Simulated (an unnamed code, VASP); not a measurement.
## Si in VASP and in the unnamed code

```
Si
1.0
    -3.41917    3.41917    1.81844
     3.41917   -3.41917    1.81844
     3.41917    3.41917   -1.81844
Si
4
Cartesian
  1.2227 1.2227 0.0000
  2.1965 2.1965 1.8184
  2.1965 -2.1965 1.8184
  -2.1965 2.1965 1.8184
```

Alike in both runs: task single point; functional LDA; k mesh 12 × 12 × 12; occupations gaussian, width 0.03 eV; no spin polarisation.

```csv
,VASP,unnamed code
version,VASP 6.6.1,unnamed code
potentials or method,"VASP PAW LDA potentials, release 64 (Si)","scalar-relativistic, plane waves, PAW"
plane-wave cutoff (eV),520,420
valence electrons in the cell,16,16
```

The unnamed code gave:

```
gap on the k mesh at the Fermi level (eV)                     : none
pressure (GPa)                                                : -1.0
traceless stress, the component that is largest in VASP (GPa) : 9.59
rms of the force components (eV/Å)                            : 0.496
```

Task: Estimate VASP's values.

Result: gap on the k mesh at the Fermi level (eV): none; pressure (GPa): -1.0; traceless stress, the component that is largest in VASP (GPa): 9.64; rms of the force components (eV/Å): 0.497.

LDA's correlation is that of Perdew and Zunger in VASP and of Perdew and Wang (1992) in the unnamed code. Atom by atom the forces differ by 0.001 eV/Å (rms over components). A gap of «none» marks a metal or a gap that the smearing closes.

Cost of the runs:

- unnamed code: 22 s of wall time on 1 thread of an Intel Xeon at 2.5 GHz (Skylake/Cascade Lake), started by `dft run input.yaml --threads 1 --pin off --max-ram 2560MiB --backend cpu --events-out ev --progress --plain --runs-dir out`.

Each run was timed once on a host shared with other jobs, which can slow it. A run may also have computed things that aren't shown. The unnamed code was a development build.
